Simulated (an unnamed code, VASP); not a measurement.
## Two plane-wave programs on GaN

```
CELL_PARAMETERS angstrom
0.00000 5.55383 0.00000
-4.80975 -2.77691 0.00000
0.00000 0.00000 21.49776
ATOMIC_POSITIONS crystal
Ga 0.83333 0.16667 0.68416
Ga 0.50000 0.50000 0.68349
Ga 0.16667 0.83333 0.68007
N 0.50045 0.83330 0.68807
N 0.16670 0.16715 0.68807
N 0.83285 0.49955 0.68807
```

Alike in both runs: task single point; functional PBE; dispersion D3(BJ); k mesh 9 × 9 × 1; occupations gaussian, width 0.04 eV; no spin polarisation.

|  | VASP | unnamed code |
| --- | --- | --- |
| version | VASP 6.6.1 | unnamed code |
| potentials or method | VASP PAW PBE potentials, release 64 (Ga_d, N) | scalar-relativistic, plane waves, PAW |
| plane-wave cutoff (eV) | 520 | 420 |
| valence electrons in the cell | 54 | 54 |

```csv
,VASP,unnamed code,unnamed code less VASP
gap on the k mesh at the Fermi level (eV),2.14,2.14,+0.001
least direct gap on the mesh (eV),2.14,2.14,+0.001
rms of the force components (eV/Å),0.263,0.259,-0.0032
```

Atom by atom the forces differ by 0.004 eV/Å (rms over components).

How long it took:

|  | VASP | unnamed code |
| --- | --- | --- |
| wall time | not given | 11 s |
| run on | 1 core | 4 threads |
| processor | virtual AMD Turin | Intel Xeon Platinum 8259CL (Skylake/Cascade Lake) |
| launch command | `mpirun -np 1 vasp_std > vasp.out` | `dft run input.yaml --threads 4 --pin off --max-ram 11264MiB --backend cpu --events-out ev --progress --plain --runs-dir out` |

Each time is that of a single run on a host shared with other jobs, which can slow it. A time includes anything else that the run computed. The unnamed code was a development build.
